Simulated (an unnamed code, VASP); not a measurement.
**One calculation of Ge5W, two programs**

```
Ge W
1.0
     6.29822    0.00000    0.00000
     0.00000    6.29822    0.00000
     0.00000    0.00000    3.29566
Ge W
5 1
Direct
  0.00000 0.00000 0.00000
  0.31485 0.00000 0.50000
  0.68515 0.00000 0.50000
  0.00000 0.31485 0.50000
  0.00000 0.68515 0.50000
  0.50000 0.50000 0.50000
```

Alike in both runs: functional PBE; k mesh 4 × 4 × 6; occupations gaussian, width 0.1 eV; no spin polarisation.

The unnamed code relaxed the structure, and its values are those at the end. VASP's run is a single point on that final structure, the one shown.

```csv
,VASP,unnamed code
version,VASP 6.6.1,unnamed code
potentials or method,"VASP PAW PBE potentials, release 64 (Ge_d, W_sv)","scalar-relativistic, plane waves, PAW"
plane-wave cutoff (eV),520,420
valence electrons in the cell,84,84
```

The unnamed code gave:

- gap on the k mesh at the Fermi level (eV): none
- pressure (GPa): 0.1
- rms of the force components (eV/Å): 0.018

Problem. What did VASP give for the same quantities?

Solution. gap on the k mesh at the Fermi level (eV): none; pressure (GPa): 0.1; rms of the force components (eV/Å): 0.013.

A gap of «none» marks a metal or a gap that the smearing closes.

Spin-orbit coupling is off throughout.

Cost of the runs:

|  | unnamed code | VASP |
| --- | --- | --- |
| wall time | 51 s | not given |
| run on | 1 thread | 1 core |
| processor | Intel Xeon at 2.7 GHz | AMD EPYC 9R45 (Zen 5) |
| launch command | `dft run input.yaml --threads 1 --pin off --max-ram 2560MiB --backend cpu --events-out ev --progress --plain --runs-dir out` | `mpirun -np 1 vasp_std > vasp.out` |

Each time is that of a single run on a host shared with other jobs, which can slow it. The unnamed code's time covers its whole relaxation, of 5 steps. The unnamed code was a development build.
